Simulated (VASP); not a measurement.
The system is LaTaO.

```xyz
6
Lattice="4.1149 0.0000 0.0000 0.0000 4.1149 0.0000 0.0000 0.0000 5.8639" Properties=species:S:1:pos:R:3 pbc="T T T"
La    0.0000    2.0575    4.1834
La    2.0575    0.0000    1.6805
Ta    0.0000    0.0000    2.9320
Ta    2.0575    2.0575    2.9320
O     0.0000    0.0000    0.0000
O     2.0575    2.0575    0.0000
```

The cell was generated, and may not be a known phase.

* Program: VASP 6.6.1
* Task: relaxation of cell and atoms
* Functional: PBE
* Potentials or basis: VASP PAW PBE potentials, release 64 (La, Ta_sv_GW, O)
* Cutoff: 700 eV
* k mesh: 4 × 4 × 4
* Occupations: gaussian, width 0.1 eV
* Spin: no spin polarisation

At the start: pressure 35.9 GPa; volume 16.55 Å³/atom.

**Question.** How do energy, volume and symmetry change on relaxing?

**Answer.** Over 34 steps the energy falls by 2712.5 meV/atom and the volume is 18.63 Å³/atom (+12.5 %); space group P4/nmm (No. 129, to 0.1 Å) before, P4/mmm (No. 123, to 0.1 Å).

The path:
```csv
step,energy change (eV),largest force (eV/Å),pressure (GPa),volume (Å³)
1,0.0000,12.7460,35.86,99.29
2,-7.7975,3.3974,-13.68,161.18
3,-7.8897,4.6089,-7.95,139.22
4,-8.0392,4.2361,-10.13,145.81
5,-10.9300,3.4222,-1.56,125.66
6,-11.2496,0.7189,21.30,107.10
7,-11.6059,2.2925,8.49,115.21
8,-11.6152,2.0065,10.45,113.72
9,-12.5105,0.1166,3.85,123.67
10,-12.5152,0.2009,3.22,124.62
11,-12.5575,0.4393,-5.97,133.05
12,-12.6171,0.1968,-2.28,129.27
13,-12.8088,0.6591,-3.15,126.87
14,-13.8600,1.7530,-4.56,118.56
15,-11.9703,1.2196,48.74,96.71
16,-14.2652,1.6970,-4.27,115.92
17,-15.6552,1.7100,5.31,106.99
18,-15.3193,1.5952,17.11,102.78
19,-15.6746,1.7212,7.41,106.02
20,-15.6620,1.7154,8.90,105.44
21,-15.9529,1.3256,-0.44,112.31
22,-15.9633,1.2352,-2.22,113.92
23,-16.0831,0.9980,-1.54,113.95
24,-16.1553,0.5773,0.43,113.94
25,-16.2233,0.2905,-1.01,114.51
26,-16.2453,0.0304,-2.17,115.05
27,-16.2713,0.0644,0.50,111.97
28,-16.2713,0.0603,0.40,112.08
29,-16.2741,0.0697,-0.30,112.07
30,-16.2745,0.0670,-0.11,112.07
31,-16.2745,0.0673,-0.13,112.07
32,-16.2749,0.0555,0.03,111.90
33,-16.2749,0.0410,0.21,111.70
34,-16.2751,0.0278,0.15,111.75
```

Final structure:
```
CELL_PARAMETERS angstrom
5.20249 0.00000 0.00000
0.00000 5.20249 0.00000
0.00000 0.00000 4.12889
ATOMIC_POSITIONS crystal
La 0.00000 0.50000 0.00132
La 0.50000 0.00000 0.99868
Ta 0.00000 0.00000 0.50000
Ta 0.50000 0.50000 0.50000
O 0.00000 0.00000 0.00000
O 0.50000 0.50000 0.00000
```

Caveat: the k points lie up to 0.38 Å⁻¹ apart in the final cell, too coarse for converged energies and pressures of a metal; a cell axis changed by over 15 % at a fixed basis, so the end point is rough.

Time and hardware: the PBE cell relaxation behind this (6 atoms in its input) took 72 min of wall time on one MPI rank of AMD EPYC 7R43 (Zen 3). The command was `mpirun -np 1 vasp_std > vasp.out`. The host was shared with other jobs, which can slow a run.
